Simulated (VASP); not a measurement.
# Be (Im-3m) in VASP: notebook

Be is run at these levels: PBEsol; tasks: single point.

Everything below comes from runs of VASP 6.6.1. Logs are shortened: lines on timing, memory, paths and dates and some standing lists are left out, and cuts for length are marked.

### 1 The cell of the first run

Symmetry: Im-3m, No. 229, cubic system. Conventional cell: a = 3.270 Å, b = 3.270 Å, c = 3.270 Å, α = 90.00°, β = 90.00°, γ = 90.00°. Within 3.7 Å of Be (site symmetry m-3m) lie 14 Be at 2.83 to 3.27 Å.

This isn't the form of Be at room conditions, which is hcp.

### 2 Single point, PBEsol (Ba replaced by Be, lengths x 0.668, strained)

Contents of INCAR:

```
ALGO = Normal ; EDIFF = 1E-6
ENCUT = 600 ; GGA = PS
GGA_COMPAT = False ; ISIF = 2
ISMEAR = 0 ; LASPH = True
LCHARG = False ; LREAL = False
LWAVE = False ; NBANDS = 7
NELM = 120 ; PREC = Accurate
SIGMA = 0.1
```

Contents of KPOINTS:

```
k-points
0
Gamma
  8 8 8
```

Contents of POSCAR:

```
Be
1.0
   -1.6349527907      1.6349527907      1.6349527907
    1.6349527907     -1.6349527907      1.6349527907
    1.6349527907      1.6349527907     -1.6349527907
Be
1
Direct
    0.0000000000      0.0000000000      0.0000000000
```

Potentials or basis: VASP PAW PBE potentials, release 64 (Be).

Started as:

```console
> cat potpaw_PBE.64/Be/POTCAR > POTCAR
> mpirun -np 1 vasp_std > vasp.out
```

OUTCAR:

```text
EDIFF = 1E-6
   ENCUT = 600
   GGA = PS
   ISIF = 2
   ISMEAR = 0
   LASPH = True
   LREAL = False
   NELM = 120
   PREC = Accurate

 ion  position               nearest neighbor table
   1  0.000  0.000  0.000-

  LATTYP: Found a body centered cubic cell.
 ALAT       =     3.2699055814

  Lattice vectors:

 A1 = (  -1.6349527907,   1.6349527907,   1.6349527907)
 A2 = (   1.6349527907,  -1.6349527907,   1.6349527907)
 A3 = (   1.6349527907,   1.6349527907,  -1.6349527907)

Analysis of symmetry for initial positions (statically):
=====================================================================
 Subroutine PRICEL returns:
 Original cell was already a primitive cell.

 Routine SETGRP: Setting up the symmetry group for a
 body centered cubic supercell.

 Subroutine GETGRP returns: Found 48 space group operations
 (whereof 48 operations were pure point group operations)
 out of a pool of 48 trial point group operations.

The static configuration has the point symmetry O_h .

Analysis of symmetry for dynamics (positions and initial velocities):
=====================================================================
 Subroutine PRICEL returns:
 Original cell was already a primitive cell.

 Routine SETGRP: Setting up the symmetry group for a
 body centered cubic supercell.

 Subroutine GETGRP returns: Found 48 space group operations
 (whereof 48 operations were pure point group operations)
 out of a pool of 48 trial point group operations.

The dynamic configuration has the point symmetry O_h .

 Subroutine INISYM returns: Found 48 space group operations
 (whereof 48 operations are pure point group operations),
 and found     1 'primitive' translations

----------------------------------------------------------------------------------------

                                     Primitive cell

  volume of cell :      17.4814

  direct lattice vectors                    reciprocal lattice vectors
    -1.634952791  1.634952791  1.634952791     0.000000000  0.305819228  0.305819228
     1.634952791 -1.634952791  1.634952791     0.305819228  0.000000000  0.305819228
     1.634952791  1.634952791 -1.634952791     0.305819228  0.305819228  0.000000000

  length of vectors
     2.831821301  2.831821301  2.831821301     0.432493700  0.432493700  0.432493700

  position of ions in fractional coordinates (direct lattice)
     0.000000000  0.000000000  0.000000000

  ion indices of the primitive-cell ions
   primitive index   ion index
                 1           1

----------------------------------------------------------------------------------------

 KPOINTS: k-points

Automatic generation of k-mesh.
 Grid dimensions read from file:
 generate k-points for:    8    8    8

 Generating k-lattice:

  Cartesian coordinates                     Fractional coordinates (reciprocal lattice)
     0.000000000  0.038227403  0.038227403     0.125000000  0.000000000  0.000000000
     0.038227403  0.000000000  0.038227403     0.000000000  0.125000000  0.000000000
     0.038227403  0.038227403  0.000000000     0.000000000  0.000000000  0.125000000

  Length of vectors
     0.054061712  0.054061712  0.054061712

  Shift w.r.t. Gamma in fractional coordinates (k-lattice)
     0.000000000  0.000000000  0.000000000

 Subroutine IBZKPT returns following result:
 ===========================================

 Found     29 irreducible k-points:

 Following reciprocal coordinates:
            Coordinates               Weight
  0.000000  0.000000  0.000000      1.000000
  0.125000  0.000000  0.000000     12.000000
  0.250000  0.000000  0.000000     12.000000
  0.375000  0.000000  0.000000     12.000000
  0.500000  0.000000  0.000000      6.000000
  0.125000  0.125000  0.000000     24.000000
[... 16 lines left out ...]
 -0.250000  0.250000  0.250000      6.000000
 -0.375000  0.375000  0.250000     24.000000
 [... further k-points ...]
   k-points           NKPTS =     29   k-points in BZ     NKDIM =     29   number of bands    NBANDS=      7
   number of dos      NEDOS =    301   number of ions     NIONS =      1
   total plane-waves  NPLWV =  13824
   dimension x,y,z NGX =    24 NGY =   24 NGZ =   24
   dimension x,y,z NGXF=    48 NGYF=   48 NGZF=   48
   ions per type =               1
   NGX,Y,Z   is equivalent  to a cutoff of  14.09, 14.09, 14.09 a.u.
   NGXF,Y,Z  is equivalent  to a cutoff of  28.18, 28.18, 28.18 a.u.
 SYSTEM =  unknown system
   PREC   = accura    normal or accurate (medium, high low for compatibility)
   ISTART =      0    job   : 0-new  1-cont  2-samecut
   ICHARG =      2    charge: 1-file 2-atom 10-const
   ISPIN  =      1    spin polarized calculation?
   LNONCOLLINEAR =      F non collinear calculations
   LSORBIT =      F    spin-orbit coupling
   LASPH  =      T    aspherical Exc in radial PAW
   ENCUT  =  600.0 eV  44.10 Ry    6.64 a.u.   5.66  5.66  5.66*2*pi/ulx,y,z
   NELM   =    120;   NELMIN=  2; NELMDL= -5     # of ELM steps
   EDIFF  = 0.1E-05   stopping-criterion for ELM
   LREAL  =      F    real-space projection
   EDIFFG = 0.1E-04   stopping-criterion for IOM
   NSW    =      0    number of steps for IOM
   IBRION =     -1    ionic relax: 0-MD 1-quasi-New 2-CG
   NFREE  =      0    steps in history (QN), initial steepest desc. (CG)
   ISIF   =      2    stress and relaxation
   ISYM   =      2    0-nonsym 1-usesym 2-fastsym
   POTIM  = 0.5000    time-step for ionic-motion
   TEBEG  =    0.0;   TEEND  =   0.0 temperature during run
   PSTRESS=    0.0 pullay stress
   NELECT =       2.0000    total number of electrons
   NUPDOWN=      -1.0000    fix difference up-down
   EMIN   =  10.00;   EMAX   =-10.00  energy-range for DOS
   EFERMI =   0.00;   METHOD = LEGACY
   ISMEAR =     0;   SIGMA  =   0.10  broadening in eV -4-tet -1-fermi 0-gaus
   EFERMI_NEDOS =   21; number of points for ismear=-14 and -15
   IALGO  =     38    algorithm
   IMIX   =      4    mixing-type and parameters
     AMIX     =   0.40;   BMIX     =  1.00
     AMIX_MAG =   1.60;   BMIX_MAG =  1.00
  volume/ion in A,a.u.               =      17.48       117.97
  Fermi-wavevector in a.u.,A,eV,Ry     =   0.794742  1.501845  8.593646  0.631615
  Thomas-Fermi vector in A             =   1.900934
   LORBIT       =      0    0 simple, 1 ext, 2 COOP (PROOUT), +10 PAW based schemes
   GGA     = PS    functional components
   LHFCALC =     F    Hartree Fock is set to
   AEXX    =    0.0000 exact exchange contribution
   IVDW    =     0    specifies the selected vdW correction
   LEPSILON=     F    determine dielectric tensor
   LRPA    =     F    only Hartree local field effects (RPA)
 non-spin polarized calculation
 Gauss-broadening in eV      SIGMA  =   0.10
  energy-cutoff  :      600.00
  volume of cell :       17.48
 maximum number of plane-waves:       603
   NGX = 11   NGY = 11   NGZ = 11

 number of electron       2.0000000 magnetization

 Free energy of the ion-electron system (eV)
  ---------------------------------------------------
  ext. energy  EPLUGINS =         0.00000000
  ---------------------------------------------------
  free energy    TOTEN  =        -2.58074188 eV

  energy without entropy =       -2.57943335  energy(sigma->0) =       -2.58008761

 E-fermi :   1.9508     XC(G=0):  -8.2874

 val. band max:        1.6729518032   @ k =   0.5000   0.5000   0.1250
 cond. band min:       1.9659518749   @ k =   0.3750   0.1250   0.1250
 fundamental gap:      0.2930000717
 Fermi energy:         1.9508365337

 k-point     1 :       0.0000    0.0000    0.0000
  band No.  band energies     occupation
      1      -5.4289      2.00000
      2      12.3444      0.00000
      3      12.3444      0.00000
      4      12.3444      0.00000
      5      21.1736      0.00000
      6      21.1736      0.00000
      7      21.1736      0.00000

 k-point     2 :       0.1250    0.0000    0.0000
  band No.  band energies     occupation
      1      -5.0551      2.00000
      2      11.0241      0.00000
      3      11.5675      0.00000
      4      12.1249      0.00000
      5      18.7868      0.00000
      6      19.1745      0.00000
      7      21.7376      0.00000

 k-point     3 :       0.2500    0.0000    0.0000
  band No.  band energies     occupation
      1      -3.9367      2.00000
      2       7.6976      0.00000
      3      10.2196      0.00000
      4      11.5817      0.00000
      5      17.0893      0.00000
      6      17.1249      0.00000
      7      21.6665      0.00000

 k-point     4 :       0.3750    0.0000    0.0000
  band No.  band energies     occupation
      1      -2.0994      2.00000
      2       4.0103      0.00000
      3       9.2297      0.00000
      4      11.0482      0.00000
      5      15.8040      0.00000
      6      16.6268      0.00000
      7      22.8100      0.00000

 k-point     5 :       0.5000    0.0000    0.0000
  band No.  band energies     occupation
      1      -0.1501      2.00000
      2       1.3884      2.00000
      3       8.8800      0.00000
      4      10.8344      0.00000
      5      15.3729      0.00000
      6      16.5343      0.00000
      7      23.8889      0.00000
[... 161 lines left out ...]
 k-point    22 :       0.2500    0.2500    0.2500
  band No.  band energies     occupation
      1       3.1726      0.00000
      2       3.1726      0.00000
      3       3.1726      0.00000
      4       4.6122      0.00000
      5      22.7020      0.00000
      6      22.7020      0.00000
      7      22.7020      0.00000

 k-point    23 :      -0.2500    0.2500    0.2500
  band No.  band energies     occupation
      1      -2.4479      2.00000
      2       7.6478      0.00000
      3       7.6478      0.00000
      4       9.8948      0.00000
      5      12.9009      0.00000
      6      21.6082      0.00000
      7      21.7857      0.00000

 k-point    24 :      -0.3750    0.3750    0.2500
  band No.  band energies     occupation
      1      -0.6146      2.00000
      2       5.0847      0.00000
      3       6.5565      0.00000
      4       9.7390      0.00000
      5      12.5762      0.00000
      6      18.0784      0.00000
      7      21.6463      0.00000

 [... further k-points ...]
[... 5 lines left out ...]
  --------------------------------------------------------------------------------------
  -------------------------------------------------------------------------------------
  Total       -2.6267751     -2.6267751     -2.6267751     -0.0000000      0.0000000     -0.0000000
  in kB     -240.7453116   -240.7453116   -240.7453116     -0.0000000      0.0000000     -0.0000000
  external PRESSURE =    -240.7453116 kB  Pullay stress =       0.0000000 kB

 VOLUME and BASIS-vectors are now :
 -----------------------------------------------------------------------------
  energy-cutoff  :      600.00
  volume of cell :       17.48
      direct lattice vectors                 reciprocal lattice vectors
    -1.634952791  1.634952791  1.634952791     0.000000000  0.305819228  0.305819228
     1.634952791 -1.634952791  1.634952791     0.305819228  0.000000000  0.305819228
     1.634952791  1.634952791 -1.634952791     0.305819228  0.305819228  0.000000000

 POSITION                                       TOTAL-FORCE (eV/Angst)
 -----------------------------------------------------------------------------------
      0.00000      0.00000      0.00000        -0.000000      0.000000      0.000000
 -----------------------------------------------------------------------------------
    total drift:                                0.000000     -0.000000     -0.000000

  FREE ENERGIE OF THE ION-ELECTRON SYSTEM (eV)
  ---------------------------------------------------
  free  energy   TOTEN  =        -2.5807418776 eV

  energy  without entropy=       -2.5794333512  energy(sigma->0) =       -2.58008761
```

Run time: 3.8 s. Hardware: 1 thread of Intel Xeon 8481C, shared host; peak memory 0.13 GiB.

What came out:

```
Free energy            : -2.5807 eV
Pressure               : -24.1 GPa
Band gap on the k mesh : zero (bands 1 and 2 overlap by 3.29 eV)
```

Caveat: the cell differs from its parent crystal (Ba replaced by Be, lengths x 0.668, strained); the cell stands under tension; the PAW data sets were made with another functional, which shifts forces and pressure a little.

### 3 Single point, PBEsol (Ba replaced by Be, lengths x 0.668, strained)

Contents of INCAR:

```
SYSTEM = Be
  PREC = Accurate
  ENCUT = 600
  EDIFF = 1E-6
  ISMEAR = 0
  SIGMA = 0.1
  LREAL = .FALSE.
  LASPH = .TRUE.
  NELM = 120
  ALGO = Normal
  ISIF = 2
  LWAVE = .FALSE.
  LCHARG = .TRUE.
  GGA = PS
  LELF = .TRUE.
  LVHAR = .TRUE.
  NBANDS = 7
  GGA_COMPAT = .FALSE.
```

Contents of KPOINTS:

```
Automatic mesh
0
G
  18 18 18
  0 0 0
```

POSCAR is that of step 2.

Potentials or basis: VASP PAW PBE potentials, release 64 (Be).

Started as:

```console
> cat potpaw_PBE.64/Be/POTCAR > POTCAR
> mpirun -np 1 vasp_std > vasp.out
```

Run time: 13 s. Hardware: 1 thread of Intel Xeon (Emerald Rapids), shared host; peak memory 0.15 GiB.

It converged, with:

| Item | Value |
| --- | --- |
| Free energy | -2.5744 eV |
| Pressure | -23.9 GPa |
| Band gap on the k mesh | zero (bands 1 and 2 overlap by 3.29 eV) |

Levels at points of the mesh, in eV from the Fermi level:
```tsv
k point	band 1	band 2	band 3	band 4
(0.00, 0.00, 0.00)	-7.38	10.39	10.39	10.39
(0.50, 0.00, 0.00)	-2.10	-0.56	6.93	8.88
(0.50, 0.50, 0.50)	2.72	2.72	2.72	6.66
```

Caveat: the cell differs from its parent crystal (Ba replaced by Be, lengths x 0.668, strained); the cell stands under tension; the PAW data sets were made with another functional, which shifts forces and pressure a little.

The gap in the log of VASP goes by the Fermi energy; the results here count the filled bands.